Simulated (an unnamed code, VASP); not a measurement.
Two plane-wave programs on SnO2

```
Sn O
1.0
     5.04793    0.00000    0.00000
    -2.52396    4.37163    0.00000
     0.00000    0.00000    5.55301
Sn O
3 6
Direct
  0.46870 0.00000 0.66667
  0.00000 0.46870 0.33333
  0.53130 0.53130 0.00000
  0.41690 0.26590 0.11960
  0.73410 0.15100 0.78627
  0.84900 0.58310 0.45293
  0.26590 0.41690 0.88040
  0.15100 0.73410 0.21373
  0.58310 0.84900 0.54707
```

Alike in both runs: task relaxation of cell and atoms; functional PBE; k mesh 6 × 6 × 4; occupations gaussian, width 0.1 eV; no spin polarisation.

|  | VASP | unnamed code |
| --- | --- | --- |
| version | VASP 6.6.1 | unnamed code |
| potentials or method | VASP PAW PBE potentials, release 64 (Sn_d, O) | scalar-relativistic, plane waves, PAW |
| plane-wave cutoff (eV) | 600 | 420 |
| valence electrons in the cell | 78 | 78 |

The unnamed code gave:

| Quantity | Value |
| --- | --- |
| relaxed volume (Å³/atom) | 18.34 |
| relaxed length of the cell vector where the two differ most in proportion (Å) | 5.468 |

Q: What did VASP give for the same quantities?

A: Relaxed volume (Å³/atom): 14.41; relaxed length of the cell vector where the two differ most in proportion (Å): 4.277.

Time and hardware:

- unnamed code: 5.5 min of wall time on 1 thread of an Arm Neoverse V1, started by `dft run input.yaml --threads 1 --pin off --max-ram 2560MiB --backend cpu --events-out ev --progress --plain --runs-dir out`.

Each time is that of a single run on a host shared with other jobs, which can slow it. The unnamed code's time covers its whole relaxation, of 18 steps. The unnamed code was a development build.
